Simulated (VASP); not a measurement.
# Rh (Fm-3m) in VASP: single point with PBE

Aim: the single point of Rh with PBE.

All numbers are computed with VASP 6.6.1; they aren't measurements. Logs are shortened: lines on timing, memory, paths and dates and some standing lists are left out, and cuts for length are marked.

### Step 1. The cell of the first run

The structure is cubic, space group Fm-3m (No. 225). The conventional cell has a = 3.830 Å, b = 3.830 Å, c = 3.830 Å, α = 90.00°, β = 90.00°, γ = 90.00°. Within 3.6 Å of Rh (site symmetry m-3m) lie 12 Rh at 2.71 Å.

### Step 2. Single point, PBE

File INCAR:

```
PREC = Accurate
ENCUT = 500
EDIFF = 1E-6
ISMEAR = 1
SIGMA = 0.1
LREAL = F
LASPH = T
NELM = 120
ALGO = Normal
ISIF = 2
LWAVE = F
LCHARG = T
GGA = PE
LELF = T
LVHAR = T
NBANDS = 14
GGA_COMPAT = F
```

File KPOINTS:

```
regular mesh
0
Gamma
  18 18 18
```

File POSCAR:

```
Rh
1.0
    0.0000000000      1.9147850801      1.9147850801
    1.9147850801      0.0000000000      1.9147850801
    1.9147850801      1.9147850801      0.0000000000
Rh
1
Direct
    0.0000000000      0.0000000000      0.0000000000
```

Potentials or basis: VASP PAW PBE potentials, release 64 (Rh_pv).

The run is started by

```
cat potpaw_PBE.64/Rh_pv/POTCAR > POTCAR
mpirun -np 1 vasp_std > vasp.out
```

OUTCAR:

```text
PREC = Accurate
   ENCUT = 500
   EDIFF = 1E-6
   ISMEAR = 1
   LREAL = F
   LASPH = T
   NELM = 120
   ISIF = 2
   GGA = PE

 ion  position               nearest neighbor table
   1  0.000  0.000  0.000-

  LATTYP: Found a face centered cubic cell.
 ALAT       =     3.8295701602

  Lattice vectors:

 A1 = (   0.0000000000,   1.9147850801,   1.9147850801)
 A2 = (   1.9147850801,   0.0000000000,   1.9147850801)
 A3 = (   1.9147850801,   1.9147850801,   0.0000000000)

Analysis of symmetry for initial positions (statically):
=====================================================================
 Subroutine PRICEL returns:
 Original cell was already a primitive cell.

 Routine SETGRP: Setting up the symmetry group for a
 face centered cubic supercell.

 Subroutine GETGRP returns: Found 48 space group operations
 (whereof 48 operations were pure point group operations)
 out of a pool of 48 trial point group operations.

The static configuration has the point symmetry O_h .

Analysis of symmetry for dynamics (positions and initial velocities):
=====================================================================
 Subroutine PRICEL returns:
 Original cell was already a primitive cell.

 Routine SETGRP: Setting up the symmetry group for a
 face centered cubic supercell.

 Subroutine GETGRP returns: Found 48 space group operations
 (whereof 48 operations were pure point group operations)
 out of a pool of 48 trial point group operations.

The dynamic configuration has the point symmetry O_h .

 Subroutine INISYM returns: Found 48 space group operations
 (whereof 48 operations are pure point group operations),
 and found     1 'primitive' translations

----------------------------------------------------------------------------------------

                                     Primitive cell

  volume of cell :      14.0407

  direct lattice vectors                    reciprocal lattice vectors
     0.000000000  1.914785080  1.914785080    -0.261125912  0.261125912  0.261125912
     1.914785080  0.000000000  1.914785080     0.261125912 -0.261125912  0.261125912
     1.914785080  1.914785080  0.000000000     0.261125912  0.261125912 -0.261125912

  length of vectors
     2.707915029  2.707915029  2.707915029     0.452283346  0.452283346  0.452283346

  position of ions in fractional coordinates (direct lattice)
     0.000000000  0.000000000  0.000000000

  ion indices of the primitive-cell ions
[... 81 lines left out ...]
   ISYM   =      2    0-nonsym 1-usesym 2-fastsym
   POTIM  = 0.5000    time-step for ionic-motion
   TEBEG  =    0.0;   TEEND  =   0.0 temperature during run
   PSTRESS=    0.0 pullay stress
   NELECT =      15.0000    total number of electrons
   NUPDOWN=      -1.0000    fix difference up-down
   EMIN   =  10.00;   EMAX   =-10.00  energy-range for DOS
   EFERMI =   0.00;   METHOD = LEGACY
   ISMEAR =     1;   SIGMA  =   0.10  broadening in eV -4-tet -1-fermi 0-gaus
   EFERMI_NEDOS =   21; number of points for ismear=-14 and -15
   IALGO  =     38    algorithm
   IMIX   =      4    mixing-type and parameters
     AMIX     =   0.40;   BMIX     =  1.00
     AMIX_MAG =   1.60;   BMIX_MAG =  1.00
  volume/ion in A,a.u.               =      14.04        94.75
  Fermi-wavevector in a.u.,A,eV,Ry     =   1.673562  3.162574 38.107344  2.800811
  Thomas-Fermi vector in A             =   2.758512
   LORBIT       =      0    0 simple, 1 ext, 2 COOP (PROOUT), +10 PAW based schemes
   GGA     = PE    functional components
   LHFCALC =     F    Hartree Fock is set to
   AEXX    =    0.0000 exact exchange contribution
   IVDW    =     0    specifies the selected vdW correction
   LEPSILON=     F    determine dielectric tensor
   LRPA    =     F    only Hartree local field effects (RPA)
 non-spin polarized calculation
 Methfessel and Paxton  Order N= 1 SIGMA  =   0.10
  energy-cutoff  :      500.00
  volume of cell :       14.04
 maximum number of plane-waves:       368
   NGX =  9   NGY =  9   NGZ =  9

 number of electron      15.0000003 magnetization

 Free energy of the ion-electron system (eV)
  ---------------------------------------------------
  ext. energy  EPLUGINS =         0.00000000
  ---------------------------------------------------
  free energy    TOTEN  =        -7.25806164 eV

  energy without entropy =       -7.25788846  energy(sigma->0) =       -7.25800391

 E-fermi :  11.5278     XC(G=0): -13.8974

 val. band max:       11.5229741934   @ k =   0.5000   0.3889   0.0556
 cond. band min:      11.5311635713   @ k =  -0.4444   0.3333   0.1667
 fundamental gap:      0.0081893779
 Fermi energy:        11.5277675530

 k-point     1 :       0.0000    0.0000    0.0000
  band No.  band energies     occupation
      1     -34.8285      2.00000
      2     -34.8285      2.00000
      3     -34.8285      2.00000
      4       3.7175      2.00000
      5       8.5392      2.00000
      6       8.5392      2.00000
      7       8.5392      2.00000
      8      10.5554      2.00000
      9      10.5554      2.00000
     10      27.5314      0.00000
     11      32.1015      0.00000
     12      32.8726      0.00000
     13      32.8726      0.00000
     14      32.8726      0.00000
[... 377 lines left out ...]
      1     -35.1566      2.00000
      2     -34.8957      2.00000
      3     -34.8661      2.00000
      4       5.5268      2.00000
      5       8.2060      2.00000
      6       8.9189      2.00000
      7       8.9699      2.00000
      8      10.3735      2.00000
      9      11.0310      2.00000
     10      26.8325      0.00000
     11      29.1427      0.00000
     12      32.1016      0.00000
     13      34.1800      0.00000
     14      36.0450      0.00000

 [... further k-points ...]

------------------------ aborting loop because EDIFF is reached ----------------------------------------

  FORCE on cell =-STRESS in cart. coord.  units (eV):
  Direction    XX          YY          ZZ          XY          YZ          ZX
  --------------------------------------------------------------------------------------
  -------------------------------------------------------------------------------------
  Total        0.0071492      0.0071492      0.0071492     -0.0000000      0.0000000      0.0000000
  in kB        0.8157872      0.8157872      0.8157872     -0.0000000      0.0000000      0.0000000
  external PRESSURE =       0.8157872 kB  Pullay stress =       0.0000000 kB

 VOLUME and BASIS-vectors are now :
 -----------------------------------------------------------------------------
  energy-cutoff  :      500.00
  volume of cell :       14.04
      direct lattice vectors                 reciprocal lattice vectors
     0.000000000  1.914785080  1.914785080    -0.261125912  0.261125912  0.261125912
     1.914785080  0.000000000  1.914785080     0.261125912 -0.261125912  0.261125912
     1.914785080  1.914785080  0.000000000     0.261125912  0.261125912 -0.261125912

 POSITION                                       TOTAL-FORCE (eV/Angst)
 -----------------------------------------------------------------------------------
      0.00000      0.00000      0.00000         0.000000      0.000000      0.000000
 -----------------------------------------------------------------------------------
    total drift:                                0.000000     -0.000000     -0.000000

  FREE ENERGIE OF THE ION-ELECTRON SYSTEM (eV)
  ---------------------------------------------------
  free  energy   TOTEN  =        -7.2580616377 eV

  energy  without entropy=       -7.2578884565  energy(sigma->0) =       -7.25800391
```

stdout:

```text
POSCAR found type information on POSCAR Rh
 POSCAR found :  1 types and       1 ions
 scaLAPACK will be used
 LDA part: xc-table for (Slater+PW92), standard interpolation
 POSCAR, INCAR and KPOINTS ok, starting setup
 FFT: planning ... GRIDC
 FFT: planning ... GRID_SOFT
 FFT: planning ... GRID
 WAVECAR not read
 entering main loop
```

Wall time 43 s (1 thread of Intel Xeon (Emerald Rapids), shared host); peak memory 0.15 GiB.

What came out:

- Free energy: -7.2581 eV
- Pressure: 0.1 GPa
- Band gap on the k mesh: zero (an odd number of electrons rules out a gap without spin polarisation)

Levels at points of the mesh, in eV from the Fermi level:
| k point | band 4 | band 5 | band 6 | band 7 | band 8 | band 9 | band 10 | band 11 |
| --- | --- | --- | --- | --- | --- | --- | --- | --- |
| (0.00, 0.00, 0.00) | -7.81 | -2.99 | -2.99 | -2.99 | -0.97 | -0.97 | 16.00 | 20.57 |
| (0.50, 0.00, 0.00) | -5.95 | -3.06 | -3.06 | 0.54 | 0.54 | 0.75 | 8.42 | 15.50 |
| (0.50, 0.50, 0.00) | -6.13 | -5.77 | 0.51 | 0.94 | 0.94 | 3.23 | 12.00 | 13.19 |
